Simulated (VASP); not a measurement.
# C (P6/mmm) in VASP: relaxation of cell and atoms with BLYP

Aim: the relaxation of cell and atoms of C with BLYP.

Program: VASP 6.6.1. These are calculated values, not measurements. Logs are shortened: lines on timing, memory, paths and dates and some standing lists are left out, and cuts for length are marked.

## (1) The cell of the first run

It takes space group P6/mmm (No. 191, hexagonal). Conventional cell: a = 3.344 Å, b = 3.344 Å, c = 2.050 Å, α = 90.00°, β = 90.00°, γ = 120.00°. C (site symmetry 6/mmm) has 14 C at 2.05 to 2.19 Å within 2.7 Å. C (site symmetry -6m2) has 11 C at 1.93 to 2.19 Å within 2.6 Å.

## (2) Relaxation of cell and atoms, BLYP

Input file INCAR:

```
AGGAC = 1.0 ; AGGAX = 1.0
ALDAC = 0.0 ; ALDAX = 1.0
ALGO = Normal ; EDIFF = 1E-7
EDIFFG = -0.01 ; ENCUT = 1300
GGA = B5 ; GGA_COMPAT = F
IBRION = 2 ; ISIF = 3
ISMEAR = -1 ; LASPH = T
LCHARG = F ; LREAL = F
LWAVE = F ; NELM = 120
NELMIN = 4 ; NSW = 80
PREC = Accurate ; SIGMA = 0.1
```

Input file KPOINTS:

```
k-points
0
Gamma
  11 11 15
```

Input file POSCAR:

```
C
1.0
    3.3438265309      0.0000000000      0.0000000000
   -1.6719132655      2.8958387216      0.0000000000
    0.0000000000      0.0000000000      2.0497656634
C
3
Direct
    0.0000000000      0.0000000000      0.0000000000
    0.3333333333      0.6666666667      0.5000000000
    0.6666666667      0.3333333333      0.5000000000
```

Potentials or basis: VASP PAW PBE potentials, release 64 (C_h).

Run with:

```
$ cat potpaw_PBE.64/C_h/POTCAR > POTCAR
$ mpirun -np 1 vasp_std > vasp.out
```

OUTCAR:

```text
EDIFF = 1E-7
   EDIFFG = -0.01
   ENCUT = 1300
   GGA = B5
   IBRION = 2
   ISIF = 3
   ISMEAR = -1
   LASPH = T
   LREAL = F
   NELM = 120
   NELMIN = 4
   NSW = 80
   PREC = Accurate

 ion  position               nearest neighbor table
   1  0.000  0.000  0.000-
   2  0.333  0.667  0.500-
   3  0.667  0.333  0.500-

  LATTYP: Found a hexagonal cell.
 ALAT       =     3.3438265309
 C/A-ratio  =     0.6130000000

  Lattice vectors:

 A1 = (   3.3438265309,   0.0000000000,   0.0000000000)
 A2 = (  -1.6719132655,   2.8958387216,   0.0000000000)
 A3 = (   0.0000000000,   0.0000000000,   2.0497656634)

Analysis of symmetry for initial positions (statically):
=====================================================================
 Subroutine PRICEL returns:
 Original cell was already a primitive cell.

 Routine SETGRP: Setting up the symmetry group for a
 hexagonal supercell.

 Subroutine GETGRP returns: Found 24 space group operations
 (whereof 24 operations were pure point group operations)
 out of a pool of 24 trial point group operations.

The static configuration has the point symmetry D_6h.

Analysis of symmetry for dynamics (positions and initial velocities):
=====================================================================
 Subroutine PRICEL returns:
 Original cell was already a primitive cell.

 Routine SETGRP: Setting up the symmetry group for a
 hexagonal supercell.

 Subroutine GETGRP returns: Found 24 space group operations
 (whereof 24 operations were pure point group operations)
 out of a pool of 24 trial point group operations.

The dynamic configuration has the point symmetry D_6h.

 Subroutine INISYM returns: Found 24 space group operations
 (whereof 24 operations are pure point group operations),
 and found     1 'primitive' translations

----------------------------------------------------------------------------------------

                                     Primitive cell

  volume of cell :      19.8483

  direct lattice vectors                    reciprocal lattice vectors
     3.343826531  0.000000000  0.000000000     0.299058576  0.172661549  0.000000000
    -1.671913265  2.895838722  0.000000000     0.000000000  0.345323098  0.000000000
     0.000000000  0.000000000  2.049765663     0.000000000  0.000000000  0.487860646

  length of vectors
     3.343826531  3.343826531  2.049765663     0.345323098  0.345323098  0.487860646

  position of ions in fractional coordinates (direct lattice)
     0.000000000  0.000000000  0.000000000
[... 69 lines left out ...]
   NGXF,Y,Z  is equivalent  to a cutoff of  39.77, 39.77, 38.93 a.u.
 SYSTEM =  unknown system
   PREC   = accura    normal or accurate (medium, high low for compatibility)
   ISTART =      0    job   : 0-new  1-cont  2-samecut
   ICHARG =      2    charge: 1-file 2-atom 10-const
   ISPIN  =      1    spin polarized calculation?
   LNONCOLLINEAR =      F non collinear calculations
   LSORBIT =      F    spin-orbit coupling
   LASPH  =      T    aspherical Exc in radial PAW
   ENCUT  = 1300.0 eV  95.55 Ry    9.77 a.u.   9.83  9.83  6.03*2*pi/ulx,y,z
   NELM   =    120;   NELMIN=  4; NELMDL= -5     # of ELM steps
   EDIFF  = 0.1E-06   stopping-criterion for ELM
   LREAL  =      F    real-space projection
   EDIFFG = -.1E-01   stopping-criterion for IOM
   NSW    =     80    number of steps for IOM
   IBRION =      2    ionic relax: 0-MD 1-quasi-New 2-CG
   NFREE  =      1    steps in history (QN), initial steepest desc. (CG)
   ISIF   =      3    stress and relaxation
   ISYM   =      2    0-nonsym 1-usesym 2-fastsym
   POTIM  = 0.5000    time-step for ionic-motion
   TEBEG  =    0.0;   TEEND  =   0.0 temperature during run
   PSTRESS=    0.0 pullay stress
   NELECT =      12.0000    total number of electrons
   NUPDOWN=      -1.0000    fix difference up-down
   EMIN   =  10.00;   EMAX   =-10.00  energy-range for DOS
   EFERMI =   0.00;   METHOD = LEGACY
   ISMEAR =    -1;   SIGMA  =   0.10  broadening in eV -4-tet -1-fermi 0-gaus
   EFERMI_NEDOS =   21; number of points for ismear=-14 and -15
   IALGO  =     38    algorithm
   IMIX   =      4    mixing-type and parameters
     AMIX     =   0.40;   BMIX     =  1.00
     AMIX_MAG =   1.60;   BMIX_MAG =  1.00
  volume/ion in A,a.u.               =       6.62        44.65
  Fermi-wavevector in a.u.,A,eV,Ry     =   1.384292  2.615933 26.072371  1.916265
  Thomas-Fermi vector in A             =   2.508810
   LORBIT       =      0    0 simple, 1 ext, 2 COOP (PROOUT), +10 PAW based schemes
   GGA     = B5    functional components
   LHFCALC =     F    Hartree Fock is set to
   AEXX    =    0.0000 exact exchange contribution
   IVDW    =     0    specifies the selected vdW correction
   LEPSILON=     F    determine dielectric tensor
   LRPA    =     F    only Hartree local field effects (RPA)
 conjugate gradient relaxation of ions
 non-spin polarized calculation
  energy-cutoff  :     1300.00
  volume of cell :       19.85
 maximum number of plane-waves:      2130
 NGX is ok and might be reduce to    40

--------------------------------------- Ionic step        1  -------------------------------------------

 number of electron      12.0000000 magnetization

 Free energy of the ion-electron system (eV)
  ---------------------------------------------------
  ext. energy  EPLUGINS =         0.00000000
  ---------------------------------------------------
  free energy    TOTEN  =       -12.25357349 eV

  energy without entropy =      -12.20754466  energy(sigma->0) =      -12.23055908

 E-fermi :  10.0931     XC(G=0): -12.5179

 val. band max:       10.0735545833   @ k =   0.3636  -0.0000   0.0667
 cond. band min:      10.1066717284   @ k =   0.0909   0.0000   0.4000
 fundamental gap:      0.0331171450
 Fermi energy:        10.0930875105
[... 1049 lines left out ...]
 k-point    24 :       0.1818    0.0909    0.0667
  band No.  band energies     occupation
      1     -13.1899      2.00000
      2     -12.3256      2.00000
      3     -12.2905      2.00000
      4      -2.8416      2.00000
      5      -2.6700      2.00000
      6      -1.3285      2.00000
      7      -1.2449      2.00000
      8      -0.4912      2.00000
      9       0.0657      2.00000
     10      11.3698      0.00000

 [... further k-points ...]

[... ionic steps 4 to 16 ...]

--------------------------------------- Ionic step       17  -------------------------------------------

 number of electron      12.0000000 magnetization

------------------------ aborting loop because EDIFF is reached ----------------------------------------
[... 69 lines left out ...]
--------------------------------------- Ionic step       19  -------------------------------------------

 number of electron      12.0000000 magnetization

 Free energy of the ion-electron system (eV)
  ---------------------------------------------------
  ext. energy  EPLUGINS =         0.00000000
  ---------------------------------------------------
  free energy    TOTEN  =       -22.64773410 eV

  energy without entropy =      -22.62522751  energy(sigma->0) =      -22.63648081

 E-fermi :   3.2368     XC(G=0):  -9.3046

 val. band max:        3.2032657401   @ k =   0.0909   0.0000   0.2667
 cond. band min:       3.2577735145   @ k =   0.3636  -0.0000   0.2667
 fundamental gap:      0.0545077744
 Fermi energy:         3.2368234857
[... 342 lines left out ...]
  FREE ENERGIE OF THE ION-ELECTRON SYSTEM (eV)
  ---------------------------------------------------
  free  energy   TOTEN  =       -22.6477341041 eV

  energy  without entropy=      -22.6252275086  energy(sigma->0) =      -22.63648081

 reached required accuracy - stopping structural energy minimisation
```

OSZICAR:

```text
N       E                     dE             d eps       ncg     rms          rms(c)
DAV:   1     0.462382630601E+02    0.46238E+02   -0.11609E+04  2560   0.240E+03
DAV:   2    -0.893052734195E+01   -0.55169E+02   -0.52309E+02  3440   0.240E+02
[... 185 lines left out ...]
  18 F= -.22647500E+02 E0= -.22636209E+02  d E =0.141182E-03
       N       E                     dE             d eps       ncg     rms          rms(c)
DAV:   1    -0.226477456237E+02   -0.24586E-03   -0.19787E-03  2630   0.702E-01    0.288E-02
DAV:   2    -0.226477372689E+02    0.83548E-05   -0.13929E-05  2996   0.439E-02    0.166E-02
DAV:   3    -0.226477341077E+02    0.31611E-05   -0.94118E-06  2718   0.243E-02    0.217E-03
DAV:   4    -0.226477341803E+02   -0.72529E-07   -0.11000E-06  2694   0.823E-03    0.115E-03
DAV:   5    -0.226477341041E+02    0.76129E-07   -0.11778E-07  1562   0.289E-03
  19 F= -.22647734E+02 E0= -.22636481E+02  d E =-.932226E-04
```

CONTCAR:

```text
C
   1.00000000000000
     5.3567352807114119   -0.0000000000471849   -0.0000000000000001
    -2.6783676404766692    4.6390688344428268    0.0000000000000000
     0.0000000000000000    0.0000000000000000    1.2796809790185166
  C
     3
Direct
     0.0000000000000000    0.0000000000000000    0.0000000000000000
     0.3333333332999970    0.6666666667000030    0.5000000000000000
     0.6666666667000030    0.3333333332999970    0.5000000000000000

  0.00000000E+00  0.00000000E+00  0.00000000E+00
  0.00000000E+00  0.00000000E+00  0.00000000E+00
  0.00000000E+00  0.00000000E+00  0.00000000E+00
```

Run time: 9 min. Hardware: 1 thread of Intel Xeon Platinum 8488C (Sapphire Rapids), shared host; peak memory 0.24 GiB.

What came out:

```
Free energy                           : -22.6477 eV
Relaxed volume                        : 10.60 Å³/atom
Relaxed cell                          : a = 5.357 Å, b = 5.357 Å, c = 1.280 Å, α = 90.00°, β = 90.00°, γ = 120.00°
Space group after relaxing (to 0.1 Å) : P6/mmm (No. 191)
Energy gained by relaxing             : 3464.7 meV/atom
Ionic steps                           : 19
Pressure after relaxing               : 0.0 GPa
Band gap on the k mesh                : zero (bands 6 and 7 overlap by 15.52 eV)
```

Stress tensor (GPa, compression positive):
```
-0.06  0.00  0.00
 0.00 -0.06  0.00
 0.00  0.00  0.05
```

Step by step:
```tsv
step	energy change (eV)	largest force (eV/Å)	pressure (GPa)	volume (Å³)
1	0.0000	0.0000	18.30	19.85
2	-0.1945	0.0000	-0.08	22.09
3	-0.2114	0.0000	-6.65	23.23
4	-0.4293	0.0000	-12.22	23.84
5	-1.9169	0.0000	-22.99	24.94
6	-1.3907	0.0000	249.90	22.78
7	-2.8327	0.0000	-29.28	25.02
8	-9.2557	0.0000	3.19	24.53
9	-8.8704	0.0000	88.22	23.83
10	-9.6868	0.0000	38.04	24.22
11	-9.6183	0.0000	48.85	24.13
12	-9.9314	0.0000	3.64	26.48
13	-9.9433	0.0000	10.29	26.06
14	-10.1352	0.0000	7.20	27.28
15	-10.3833	0.0000	1.57	30.78
16	-10.3939	0.0000	0.59	31.64
17	-10.3941	0.0000	0.45	31.76
18	-10.3939	0.0000	-0.76	31.87
19	-10.3942	0.0000	-0.02	31.80
```

Final structure:
```xyz
3
Lattice="5.3567 0.0000 0.0000 -2.6784 4.6391 0.0000 0.0000 0.0000 1.2797" Properties=species:S:1:pos:R:3 pbc="T T T"
C     0.0000    0.0000    0.0000
C     0.0000    3.0927    0.6398
C     2.6784    1.5464    0.6398
```

Caveat: the volume moved by over 15 % at a fixed basis, so the end points are rough; the PAW data sets were made with another functional, which shifts forces and pressure a little.

The gap in the log of VASP goes by the Fermi energy; the results here count the filled bands.